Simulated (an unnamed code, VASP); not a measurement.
## Li2Rh in VASP and in the unnamed code

```
Li Rh
1.0
     2.69503    0.07233    0.01921
     0.12528    4.80671    0.03870
     0.04855    0.05648    7.09792
Li Rh
4 2
Cartesian
  2.7694 1.6520 2.0440
  1.4516 4.0182 2.1741
  1.3462 0.9001 4.9462
  0.1008 3.2867 5.2496
  0.1232 -0.0058 -0.0391
  1.4052 2.5158 7.0637
```

Change from the starting cell: cell x2, atoms moved at random (sigma 0.1 Å) and cell strained at random (1.5 %), then relaxed without symmetry.

Alike in both runs: task relaxation of cell and atoms; functional PBE; k mesh 8 × 6 × 4; occupations gaussian, width 0.2 eV; no spin polarisation.

```csv
,VASP,unnamed code
version,VASP 6.6.1,unnamed code
potentials or method,"VASP PAW PBE potentials, release 64 (Li_sv, Rh_pv), cutoff 600 eV","scalar-relativistic, plane waves, PAW"
valence electrons in the cell,42,46
```

|  | VASP | unnamed code | unnamed code less VASP |
| --- | --- | --- | --- |
| gap on the k mesh at the Fermi level, each at its own relaxed structure (eV) | none | none | - |
| relaxed volume (Å³/atom) | 14.69 | 14.73 | +0.037 |
| relaxed cell length with the largest relative difference (Å) | 6.856 | 6.878 | +0.0215 |

A gap of «none» marks a metal or a gap that the smearing closes. VASP's potentials hold 42 valence electrons a cell and the unnamed code's 46, so a difference there can come from the potentials and not from the codes.

Noted on VASP's run: the cutoff is short for stress, so the pressure is rough.

Run times:

|  | VASP | unnamed code |
| --- | --- | --- |
| wall time | not given | 150 s |
| run on | 1 core | 1 thread |
| processor | AMD EPYC 7R13 (Zen 3) | Intel Xeon Platinum 8488C (Sapphire Rapids) |
| launch command | `mpirun -np 1 vasp_std > vasp.out` | `dft run input.yaml --threads 1 --pin off --max-ram 2048MiB --backend cpu --events-out ev --progress --plain --runs-dir out` |

Each time is that of a single run on a host shared with other jobs, which can slow it. The unnamed code's time covers its whole relaxation, of 7 steps. The unnamed code was a development build.
